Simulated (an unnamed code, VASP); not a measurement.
SiO2 in VASP and in the unnamed code

```
Si O
1.0
     2.59897    0.00000    0.00000
    -1.29949    2.25077    0.00000
     0.00000    0.00000   28.12908
Si O
1 2
Direct
  0.33333 0.66667 0.31995
  0.66667 0.33333 0.35799
  0.66667 0.33333 0.28191
```

Alike in both runs: task single point; functional PBE; k mesh 12 × 12 × 1; occupations fermi-dirac, width 0.02 eV; no spin polarisation.

|  | VASP | unnamed code |
| --- | --- | --- |
| version | VASP 6.6.1 | unnamed code |
| potentials or method | VASP PAW PBE potentials, release 64 (Si, O) | plane waves, PAW |
| plane-wave cutoff (eV) | 520 | 420 |
| valence electrons in the cell | 16 | 16 |

|  | VASP | unnamed code | unnamed code less VASP |
| --- | --- | --- | --- |
| gap on the k mesh at the Fermi level (eV) | 3.46 | 3.51 | +0.050 |
| rms of the force components (eV/Å) | 0.366 | 0.346 | -0.0203 |

Atom by atom the forces differ by 0.020 eV/Å (rms over components). The functional is the same, so the differences come from potentials, cutoffs and numerics.

Run times:

- unnamed code: 3.2 s of wall time on 4 threads of an Intel Xeon Platinum 8259CL (Skylake/Cascade Lake), started by `dft run input.yaml --threads 4 --pin off --max-ram 5529MiB --backend cpu --events-out ev --progress --plain --runs-dir out`.

Each time is that of a single run on a shared host, so it is rough. A time includes anything else that the run computed. The unnamed code was a development build.
